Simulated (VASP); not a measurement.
# Ir in VASP: further runs

Ir is run at these levels: PBE; tasks: single point, relaxation of the atoms.

Everything below comes from runs of VASP 6.6.1. Logs are shortened: lines on timing, memory, paths and dates and some standing lists are left out, and cuts for length are marked.

### 1 The cell of the first run

The cell holds a slab with vacuum, 5 atoms: a = 2.709 Å, b = 2.709 Å, c = 19.662 Å, α = 90.00°, β = 90.00°, γ = 90.00°.

### 2 Single point, PBE

The input, INCAR:

```
  PREC = Accurate
  ENCUT = 400
  EDIFF = 1E-6
  ISMEAR = 1
  SIGMA = 0.1
  LREAL = False
  LASPH = True
  NELM = 120
  ALGO = Normal
  ISIF = 2
  LWAVE = False
  LCHARG = True
  LDIPOL = True
  IDIPOL = 3
  DIPOL = 0.5 0.5 0.500
  GGA = PE
  LELF = True
  LVHAR = True
  LVACPOTAV = True
  NBANDS = 30
  GGA_COMPAT = False
  NELMDL = -8
```

The input, KPOINTS:

```
regular mesh
0
Gamma
  7 7 1
```

The input, POSCAR:

```
Ir
1.0
    2.7090675001      0.0000000000      0.0000000000
    0.0000000000      2.7090675001      0.0000000000
    0.0000000000      0.0000000000     19.6624000000
Ir
5
Direct
    0.0000000000      0.0000000000      0.3051228609
    0.5000000000      0.5000000000      0.3994736358
    0.0000000000      0.0000000000      0.4999999980
    0.5000000000      0.5000000000      0.6005263680
    0.0000000000      0.0000000000      0.6948771374
```

Potentials or basis: VASP PAW PBE potentials, release 64 (Ir).

Started as:

```bash
$ cat potpaw_PBE.64/Ir/POTCAR > POTCAR
$ mpirun -np 1 vasp_std > vasp.out
```

OUTCAR:

```text
PREC = Accurate
   ENCUT = 400
   EDIFF = 1E-6
   ISMEAR = 1
   LREAL = False
   LASPH = True
   NELM = 120
   ISIF = 2
   GGA = PE
   NELMDL = -8

 ion  position               nearest neighbor table
   1  0.000  0.000  0.305-   2 2.67   2 2.67   2 2.67   2 2.67
   2  0.500  0.500  0.399-   1 2.67   1 2.67   1 2.67   1 2.67   3 2.75   3 2.75   3 2.75   3 2.75

   3  0.000  0.000  0.500-   2 2.75   2 2.75   2 2.75   2 2.75   4 2.75   4 2.75   4 2.75   4 2.75

   4  0.500  0.500  0.601-   5 2.67   5 2.67   5 2.67   5 2.67   3 2.75   3 2.75   3 2.75   3 2.75

   5  0.000  0.000  0.695-   4 2.67   4 2.67   4 2.67   4 2.67

  LATTYP: Found a simple tetragonal cell.
 ALAT       =     2.7090675001
 C/A-ratio  =     7.2579956015

  Lattice vectors:

 A1 = (   2.7090675001,   0.0000000000,   0.0000000000)
 A2 = (   0.0000000000,   2.7090675001,   0.0000000000)
 A3 = (   0.0000000000,   0.0000000000,  19.6624000000)

Analysis of symmetry for initial positions (statically):
=====================================================================
 Subroutine PRICEL returns:
 Original cell was already a primitive cell.

 Routine SETGRP: Setting up the symmetry group for a
 simple tetragonal supercell.

 Subroutine GETGRP returns: Found 16 space group operations
 (whereof 16 operations were pure point group operations)
 out of a pool of 16 trial point group operations.

The static configuration has the point symmetry D_4h.

Analysis of symmetry for dynamics (positions and initial velocities):
=====================================================================
 Subroutine PRICEL returns:
 Original cell was already a primitive cell.

 Routine SETGRP: Setting up the symmetry group for a
 simple tetragonal supercell.

 Subroutine GETGRP returns: Found 16 space group operations
 (whereof 16 operations were pure point group operations)
 out of a pool of 16 trial point group operations.

The dynamic configuration has the point symmetry D_4h.

 Subroutine INISYM returns: Found 16 space group operations
 (whereof 16 operations are pure point group operations),
 and found     1 'primitive' translations

----------------------------------------------------------------------------------------

                                     Primitive cell

  volume of cell :     144.3033

  direct lattice vectors                    reciprocal lattice vectors
     2.709067500  0.000000000  0.000000000     0.369130706  0.000000000  0.000000000
     0.000000000  2.709067500  0.000000000     0.000000000  0.369130706  0.000000000
     0.000000000  0.000000000 19.662400000     0.000000000  0.000000000  0.050858491

  length of vectors
     2.709067500  2.709067500 19.662400000     0.369130706  0.369130706  0.050858491

  position of ions in fractional coordinates (direct lattice)
     0.000000000  0.000000000  0.305122861
     0.500000000  0.500000000  0.399473636
     0.000000000  0.000000000  0.499999998
     0.500000000  0.500000000  0.600526368
     0.000000000  0.000000000  0.694877137

  ion indices of the primitive-cell ions
   primitive index   ion index
                 1           1
                 2           2
                 3           3
                 4           4
                 5           5

----------------------------------------------------------------------------------------

 KPOINTS: regular mesh

Automatic generation of k-mesh.
 Grid dimensions read from file:
 generate k-points for:    7    7    1

 Generating k-lattice:

  Cartesian coordinates                     Fractional coordinates (reciprocal lattice)
     0.052732958  0.000000000  0.000000000     0.142857143  0.000000000  0.000000000
     0.000000000  0.052732958  0.000000000     0.000000000  0.142857143  0.000000000
     0.000000000  0.000000000  0.050858491     0.000000000  0.000000000  1.000000000

  Length of vectors
     0.052732958  0.052732958  0.050858491

  Shift w.r.t. Gamma in fractional coordinates (k-lattice)
     0.000000000  0.000000000  0.000000000

 Subroutine IBZKPT returns following result:
 ===========================================

 Found     10 irreducible k-points:

 Following reciprocal coordinates:
            Coordinates               Weight
  0.000000  0.000000  0.000000      1.000000
  0.142857  0.000000  0.000000      4.000000
  0.285714  0.000000  0.000000      4.000000
  0.428571  0.000000  0.000000      4.000000
  0.142857  0.142857  0.000000      4.000000
  0.285714  0.142857  0.000000      8.000000
  0.428571  0.142857  0.000000      8.000000
  0.285714  0.285714  0.000000      4.000000
  0.428571  0.285714  0.000000      8.000000
  0.428571  0.428571  0.000000      4.000000
   k-points           NKPTS =     10   k-points in BZ     NKDIM =     10   number of bands    NBANDS=     30
   number of dos      NEDOS =    301   number of ions     NIONS =      5
   total plane-waves  NPLWV =  41472
   dimension x,y,z NGX =    18 NGY =   18 NGZ =  128
   dimension x,y,z NGXF=    36 NGYF=   36 NGZF=  256
   ions per type =               5
   NGX,Y,Z   is equivalent  to a cutoff of  11.05, 11.05, 10.82 a.u.
   NGXF,Y,Z  is equivalent  to a cutoff of  22.09, 22.09, 21.64 a.u.
 SYSTEM =  unknown system
   PREC   = accura    normal or accurate (medium, high low for compatibility)
   ISTART =      0    job   : 0-new  1-cont  2-samecut
   ICHARG =      2    charge: 1-file 2-atom 10-const
   ISPIN  =      1    spin polarized calculation?
   LNONCOLLINEAR =      F non collinear calculations
   LSORBIT =      F    spin-orbit coupling
   LASPH  =      T    aspherical Exc in radial PAW
   ENCUT  =  400.0 eV  29.40 Ry    5.42 a.u.   4.42  4.42 32.06*2*pi/ulx,y,z
   NELM   =    120;   NELMIN=  2; NELMDL= -8     # of ELM steps
   EDIFF  = 0.1E-05   stopping-criterion for ELM
   LREAL  =      F    real-space projection
   EDIFFG = 0.1E-04   stopping-criterion for IOM
   NSW    =      0    number of steps for IOM
   IBRION =     -1    ionic relax: 0-MD 1-quasi-New 2-CG
   NFREE  =      0    steps in history (QN), initial steepest desc. (CG)
   ISIF   =      2    stress and relaxation
   ISYM   =      2    0-nonsym 1-usesym 2-fastsym
   POTIM  = 0.5000    time-step for ionic-motion
   TEBEG  =    0.0;   TEEND  =   0.0 temperature during run
   PSTRESS=    0.0 pullay stress
   NELECT =      45.0000    total number of electrons
   NUPDOWN=      -1.0000    fix difference up-down
   EMIN   =  10.00;   EMAX   =-10.00  energy-range for DOS
   EFERMI =   0.00;   METHOD = LEGACY
   ISMEAR =     1;   SIGMA  =   0.10  broadening in eV -4-tet -1-fermi 0-gaus
   EFERMI_NEDOS =   21; number of points for ismear=-14 and -15
   IALGO  =     38    algorithm
   IMIX   =      4    mixing-type and parameters
     AMIX     =   0.40;   BMIX     =  1.00
     AMIX_MAG =   1.60;   BMIX_MAG =  1.00
  volume/ion in A,a.u.               =      28.86       194.76
  Fermi-wavevector in a.u.,A,eV,Ry     =   1.110163  2.097905 16.768677  1.232463
  Thomas-Fermi vector in A             =   2.246712
   LORBIT       =      0    0 simple, 1 ext, 2 COOP (PROOUT), +10 PAW based schemes
   GGA     = PE    functional components
   LHFCALC =     F    Hartree Fock is set to
   AEXX    =    0.0000 exact exchange contribution
   IVDW    =     0    specifies the selected vdW correction
   LEPSILON=     F    determine dielectric tensor
   LRPA    =     F    only Hartree local field effects (RPA)
 non-spin polarized calculation
 Methfessel and Paxton  Order N= 1 SIGMA  =   0.10
  energy-cutoff  :      400.00
  volume of cell :      144.30
 maximum number of plane-waves:      2657
 NGX is ok and might be reduce to    18

 dipolmoment           0.000000      0.000000      0.000000 electrons x Angstroem

 number of electron      44.9999996 magnetization

 dipolmoment           0.000000      0.000000     -0.000000 electrons x Angstroem

 Free energy of the ion-electron system (eV)
  ---------------------------------------------------
  ext. energy  EPLUGINS =         0.00000000
  ---------------------------------------------------
  free energy    TOTEN  =       -41.73835485 eV

  energy without entropy =      -41.73720056  energy(sigma->0) =      -41.73797009

 E-fermi :   2.2509     XC(G=0):  -7.8938

 val. band max:        2.1939977182   @ k =   0.2857   0.0000   0.0000
 cond. band min:       2.2543413689   @ k =   0.2857   0.1429   0.0000
 fundamental gap:      0.0603436506
 Fermi energy:         2.2508550651

 k-point     1 :       0.0000    0.0000    0.0000
  band No.  band energies     occupation
      1      -8.2614      2.00000
      2      -7.0216      2.00000
      3      -5.4917      2.00000
      4      -5.0132      2.00000
      5      -4.7740      2.00000
      6      -4.7679      2.00000
[... 22 lines left out ...]
     29       3.4316     -0.00000
     30       3.4316     -0.00000

 k-point     2 :       0.1429    0.0000    0.0000
  band No.  band energies     occupation
      1      -7.7008      2.00000
      2      -6.5432      2.00000
      3      -5.1001      2.00000
      4      -4.6624      2.00000
      5      -4.4332      2.00000
      6      -4.3080      2.00000
[... 22 lines left out ...]
     29       3.4943     -0.00000
     30       4.6494      0.00000

 k-point     3 :       0.2857    0.0000    0.0000
  band No.  band energies     occupation
      1      -6.3468      2.00000
      2      -5.7179      2.00000
      3      -4.8248      2.00000
      4      -4.1819      2.00000
      5      -4.1586      2.00000
      6      -3.0732      2.00000
[... 22 lines left out ...]
     29       3.9663     -0.00000
     30       6.4623      0.00000

 k-point     4 :       0.4286    0.0000    0.0000
  band No.  band energies     occupation
      1      -5.4579      2.00000
      2      -5.3920      2.00000
      3      -4.8055      2.00000
      4      -4.3037      2.00000
      5      -3.5300      2.00000
      6      -2.3384      2.00000
[... 154 lines left out ...]
     29       6.3758      0.00000
     30       8.0162      0.00000

 k-point     9 :       0.4286    0.2857    0.0000
  band No.  band energies     occupation
      1      -4.6143      2.00000
      2      -4.2878      2.00000
      3      -4.2187      2.00000
      4      -4.1321      2.00000
      5      -3.8148      2.00000
      6      -3.6135      2.00000
[... 22 lines left out ...]
     29       7.6445      0.00000
     30       8.0066      0.00000

 k-point    10 :       0.4286    0.4286    0.0000
  band No.  band energies     occupation
      1      -5.1039      2.00000
      2      -4.8791      2.00000
      3      -4.5443      2.00000
      4      -4.5094      2.00000
      5      -4.3381      2.00000
      6      -3.7471      2.00000
[... 22 lines left out ...]
     29       8.4913      0.00000
     30       8.9654      0.00000

------------------------ aborting loop because EDIFF is reached ----------------------------------------

  FORCE on cell =-STRESS in cart. coord.  units (eV):
  Direction    XX          YY          ZZ          XY          YZ          ZX
  --------------------------------------------------------------------------------------
  -------------------------------------------------------------------------------------
  Total       -1.0925742     -1.0925742      0.2933166      0.0000000     -0.0000000      0.0000000
  in kB      -12.1306851    -12.1306851      3.2566498      0.0000000     -0.0000000      0.0000000
  external PRESSURE =      -7.0015734 kB  Pullay stress =       0.0000000 kB

 VOLUME and BASIS-vectors are now :
 -----------------------------------------------------------------------------
  energy-cutoff  :      400.00
  volume of cell :      144.30
      direct lattice vectors                 reciprocal lattice vectors
     2.709067500  0.000000000  0.000000000     0.369130706  0.000000000  0.000000000
     0.000000000  2.709067500  0.000000000     0.000000000  0.369130706  0.000000000
     0.000000000  0.000000000 19.662400000     0.000000000  0.000000000  0.050858491

 POSITION                                       TOTAL-FORCE (eV/Angst)
 -----------------------------------------------------------------------------------
      0.00000      0.00000      5.99945         0.000000      0.000000     -0.047636
      1.35453      1.35453      7.85461         0.000000     -0.000000      0.018197
      0.00000      0.00000      9.83120         0.000000      0.000000      0.000000
      1.35453      1.35453     11.80779         0.000000      0.000000     -0.018197
      0.00000      0.00000     13.66295         0.000000      0.000000      0.047636
 -----------------------------------------------------------------------------------
    total drift:                                0.000000      0.000000     -0.000004

  FREE ENERGIE OF THE ION-ELECTRON SYSTEM (eV)
  ---------------------------------------------------
  free  energy   TOTEN  =       -41.7383548527 eV

  energy  without entropy=      -41.7372005564  energy(sigma->0) =      -41.73797009

 vacuum level on the upper side and lower side of the slab         7.771         7.771
```

It took 56 s on 1 thread of Intel Xeon 8481C, shared host; peak memory 0.2 GiB.

What came out:

- Free energy: -41.7384 eV
- Largest force: 0.048 eV/Å
- Band gap on the k mesh: zero (an odd number of electrons rules out a gap without spin polarisation)

Forces on the atoms (eV/Å):
```
Ir   0.000  0.000 -0.048
Ir   0.000  0.000  0.018
Ir   0.000  0.000  0.000
Ir   0.000  0.000 -0.018
Ir   0.000  0.000  0.048
```

Levels at points of the mesh, in eV from the Fermi level:
| k point | band 21 | band 22 | band 23 | band 24 | band 25 | band 26 |
| --- | --- | --- | --- | --- | --- | --- |
| (0.00, 0.00, 0.00) | -0.91 | -0.61 | 0.18 | 0.28 | 0.28 | 0.51 |

Caveat: spin-orbit coupling is left out, which moves the levels of the heavy elements.

(Part 1 of 2 ends here.)

The gap in the log of VASP goes by the Fermi energy; the results here count the filled bands.